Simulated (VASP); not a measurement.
Input of a VASP 6.6.1 run:

The input POSCAR:

```
MgS
1.0
    0.0000000000      2.8331200468      2.8331200468
    2.8331200468      0.0000000000      2.8331200468
    2.8331200468      2.8331200468      0.0000000000
S Mg
1 1
Direct
    0.2500000000      0.2500000000      0.2500000000
    0.0000000000      0.0000000000      0.0000000000
```

INCAR.step1

```
SYSTEM = MgS
PREC = Accurate ; ENCUT = 600
EDIFF = 1E-5 ; ISMEAR = -1
SIGMA = 0.05 ; LREAL = .False.
LASPH = .True. ; NELM = 100
ALGO = Normal ; LWAVE = .True.
LCHARG = .False. ; GGA = PE
NBANDS = 11
```

INCAR.step2

```
SYSTEM = MgS
PREC = Accurate ; ENCUT = 600
EDIFF = 1E-7 ; ISMEAR = -1
SIGMA = 0.05 ; LREAL = .False.
LASPH = .True. ; NELM = 100
ALGO = Normal ; ISIF = 3
LWAVE = .False. ; LCHARG = .False.
GGA = PE ; LHFCALC = .True.
AEXX = 0.25 ; HFSCREEN = 0.3
PRECFOCK = Normal ; IBRION = 2
NSW = 60 ; EDIFFG = -0.01
ISTART = 1
```

File KPOINTS:

```
regular mesh
0
Gamma
  4 4 4
  0 0 0
```

Potentials or basis: VASP PAW PBE potentials, release 64 (S, Mg).

The run is started by

```sh
$ cat potpaw_PBE.64/S/POTCAR potpaw_PBE.64/Mg/POTCAR > POTCAR
$ cp INCAR.step1 INCAR
$ mpirun -np 1 vasp_std > vasp.out
$ cp INCAR.step2 INCAR
$ mpirun -np 1 vasp_std > vasp.out
```

Problem. What does it give for the relaxed volume?

Solution. 22.70 Å³/atom.

Problem. Predict the relaxed cell.

Solution. a = 4.004 Å, b = 4.004 Å, c = 4.004 Å, α = 60.00°, β = 60.00°, γ = 60.00°.

Final structure:
```yaml
crystal:
  lattice:
    - [0.00000, 2.83158, 2.83158]
    - [2.83158, 0.00000, 2.83158]
    - [2.83158, 2.83158, 0.00000]
  atoms:
    - { symbol: S, position: [0.25000, 0.25000, 0.25000] }
    - { symbol: Mg, position: [0.00000, 0.00000, 0.00000] }
```

Caveat: the k points lie up to 0.48 Å⁻¹ apart in the final cell; the PAW data sets were made with another functional, which shifts forces and pressure a little.

Run time: the VASP run behind this (2 atoms in its input) took 3 min of wall time on one MPI rank of Intel Xeon Platinum 8559C (Emerald Rapids). The host was shared, so the time is rough.
